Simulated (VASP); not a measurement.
Here is a VASP 6.6.1 calculation.

INCAR

```
PREC = Accurate ; ENCUT = 600
EDIFF = 1E-7 ; ISMEAR = 0
SIGMA = 0.15 ; LREAL = False
LASPH = True ; NELM = 200
ALGO = Normal ; ISIF = 3
LWAVE = False ; LCHARG = False
GGA = PE ; IBRION = 2
NSW = 36 ; EDIFFG = -0.08
GGA_COMPAT = False ; NELMIN = 4
LMAXMIX = 6
```

Contents of KPOINTS:

```
regular mesh
0
Gamma
  3 3 3
```

POSCAR

```
La2SnO
1.0
    4.4824588100      0.0000000000      0.0000000000
    0.0000000000      4.4824588100      0.0000000000
    0.0000000000      0.0000000000      4.3746449300
La Sn O
2 1 1
Direct
    0.5000000000      0.0000000000      0.5000000000
    0.0000000000      0.5000000000      0.5000000000
    0.0000000000      0.0000000000      0.0000000000
    0.5000000000      0.5000000000      0.0000000000
```

Potentials or basis: VASP PAW PBE potentials, release 64 (La, Sn_d, O).

Command:

```sh
$ cat potpaw_PBE.64/La/POTCAR potpaw_PBE.64/Sn_d/POTCAR potpaw_PBE.64/O/POTCAR > POTCAR
$ mpirun -np 1 vasp_std > vasp.out
```

Problem. Predict the band gap on the k mesh.

Solution. 0.11 eV (least direct gap 0.29 eV).

Problem. Estimate the relaxed cell.

Solution. a = 5.416 Å, b = 5.416 Å, c = 3.393 Å, α = 90.00°, β = 90.00°, γ = 90.00°.

Stress tensor (GPa, compression positive):
```
-0.36  0.00  0.00
 0.00 -0.36  0.00
 0.00  0.00  0.30
```

Caveat: the k points lie up to 0.62 Å⁻¹ apart in the final cell; a cell axis changed by over 15 % at a fixed basis, so the end point is rough; spin-orbit coupling is left out, which moves the levels of the heavy elements. A k mesh can miss the band edges.

The PBE cell relaxation behind this (4 atoms in its input) took 6.4 min (wall time) on one MPI rank of Intel Xeon (Emerald Rapids). The host was shared with other jobs, which can slow a run.
